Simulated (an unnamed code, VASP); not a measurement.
# Two plane-wave programs on BaO

```
Ba O
1.0
     3.98761    0.00000    0.00000
     1.99380    3.45337    0.00000
     1.99380    1.15112    3.25587
Ba O
1 1
Direct
  0.00000 0.00000 0.00000
  0.50000 0.50000 0.50000
```

Alike in both runs: functional RPBE; k mesh 8 × 8 × 8; no spin polarisation.

The unnamed code relaxed the structure, and its values are those at the end. VASP's run is a single point on that final structure, the one shown.

|  | VASP | unnamed code |
| --- | --- | --- |
| version | VASP 6.6.1 | unnamed code |
| potentials or method | VASP PAW PBE potentials, release 64 (Ba_sv, O_h), cutoff 1340 eV | plane waves, PAW |
| occupations | gaussian, width 0.01 eV | fixed |
| valence electrons in the cell | 16 | 16 |

|  | VASP | unnamed code | unnamed code less VASP |
| --- | --- | --- | --- |
| pressure (GPa) | 1.4 | 0.0 | -1.33 |

VASP's potentials were made for PBE, not for RPBE.

Spin-orbit coupling is off throughout.
